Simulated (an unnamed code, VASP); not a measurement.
# Si4C: VASP beside the unnamed code

```
Si C
1.0
     3.19478    0.00000    0.00000
    -1.59739    2.76676    0.00000
     0.00000    0.00000   16.11332
Si C
8 2
Cartesian
  0.0000 1.8445 0.0000
  0.0000 1.8445 2.3568
  0.0000 1.8445 6.3648
  0.0000 1.8445 9.7486
  0.0000 1.8445 13.7565
  1.5974 0.9223 4.8647
  1.5974 0.9223 8.0567
  1.5974 0.9223 11.2486
  1.5974 0.9223 2.9518
  1.5974 0.9223 13.1615
```

Alike in both runs: functional PBE; k mesh 12 × 12 × 4; occupations gaussian, width 0.1 eV; no spin polarisation.

The unnamed code relaxed the structure, and its values are those at the end. VASP's run is a single point on that final structure, the one shown.

|  | VASP | unnamed code |
| --- | --- | --- |
| version | VASP 6.6.1 | unnamed code |
| potentials or method | VASP PAW PBE potentials, release 64 (Si, C) | scalar-relativistic, plane waves, PAW |
| plane-wave cutoff (eV) | 520 | 420 |
| valence electrons in the cell | 40 | 40 |

```tsv
	VASP	unnamed code	unnamed code less VASP
gap on the k mesh at the Fermi level (eV)	none	none	-
pressure (GPa)	-0.1	0.0	+0.06
```

A gap of «none» marks a metal or a gap that the smearing closes. With one functional, cell and mesh, what is left measures potentials, basis and numerics.

How long it took:

|  | VASP | unnamed code |
| --- | --- | --- |
| wall time | not given | 6.7 min |
| run on | 1 core | 1 thread |
| processor | Intel Xeon Platinum 8488C (Sapphire Rapids) | Intel Xeon Platinum 8488C (Sapphire Rapids) |
| launch command | `mpirun -np 1 vasp_std > vasp.out` | `dft run input.yaml --threads 1 --pin off --max-ram 2560MiB --backend cpu --events-out ev --progress --plain --runs-dir out` |

Each run was timed once on a shared host, so it is rough. The unnamed code's time covers its whole relaxation, of 27 steps. The unnamed code was a development build.
